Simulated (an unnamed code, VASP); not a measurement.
One calculation of Pt, two programs

File INCAR:

```
PREC = Accurate ; ENCUT = 570
EDIFF = 1E-6 ; ISMEAR = 0
SIGMA = 0.15 ; LREAL = False
LASPH = True ; NELM = 120
ALGO = Normal ; ISIF = 2
LWAVE = False ; LCHARG = True
GGA = CA ; LELF = True
LVHAR = True ; NBANDS = 25
GGA_COMPAT = False
```

The input KPOINTS:

```
Automatic mesh
0
Gamma
  18 18 10
```

Contents of POSCAR:

```
Pt
1.0
    2.7081940711      0.0000000000      0.0000000000
   -1.3540970355      2.3453648639      0.0000000000
    0.0000000000      0.0000000000      4.6773974959
Pt
2
Direct
    0.6314771649      0.3333333333      0.7500000000
    0.3685228351      0.6666666667      0.2500000000
```

Input for the unnamed code:

```yaml
crystal:
  lattice:
    - [2.7081940711, 0.0, 0.0]
    - [-1.3540970355, 2.3453648639, 0.0]
    - [0.0, 0.0, 4.6773974959]
  atoms:
    - { symbol: Pt, position: [0.6314771649, 0.3333333333, 0.75] }
    - { symbol: Pt, position: [0.3685228351, 0.6666666667, 0.25] }
basis:
  ecutwfc: 420
kpoints:
  mp_grid: { grid: [18, 18, 10] }
hamiltonian:
  xc: lda
scf:
  occupations: { method: gaussian, width: 0.15 }
output:
  forces: true
  stress: true
  eigenvalues: true
```

Change from the starting cell: mode 1 frozen in at -0.095 Å and mode 2 at +0.000 Å (largest displacements).

Alike in both runs: task single point; functional LDA; k mesh 18 × 18 × 10; occupations gaussian, width 0.15 eV; no spin polarisation.

```csv
,VASP,unnamed code
version,VASP 6.6.1,unnamed code
potentials or method,"VASP PAW LDA potentials, release 64 (Pt_sv_GW)","scalar-relativistic, plane waves, PAW"
plane-wave cutoff (eV),570,420
valence electrons in the cell,36,36
```

The unnamed code gave:

| Item | Value |
| --- | --- |
| gap on the k mesh at the Fermi level (eV) | none |
| pressure (GPa) | 0.5 |
| traceless stress, the component that is largest in VASP (GPa) | -0.93 |
| rms of the force components (eV/Å) | 0.069 |

Question: Estimate VASP's values.

Answer: gap on the k mesh at the Fermi level (eV): none; pressure (GPa): 0.1; traceless stress, the component that is largest in VASP (GPa): -0.77; rms of the force components (eV/Å): 0.069.

LDA's correlation is that of Perdew and Zunger in VASP and of Perdew and Wang (1992) in the unnamed code. Atom by atom the forces differ by 0.007 eV/Å (rms over components). A gap of «none» marks a metal or a gap that the smearing closes.

Spin-orbit coupling is off throughout.

How long it took:

- unnamed code: 20 s of wall time on 1 thread of an AMD EPYC 7R43 (Zen 3), started by `dft run input.yaml --threads 1 --pin off --max-ram 2048MiB --backend cpu --events-out ev --progress --plain --runs-dir out`.

Each run was timed once on a shared host, so it is rough. A run may also have computed things that aren't shown. The unnamed code was a development build. These times show the scale of the cost.
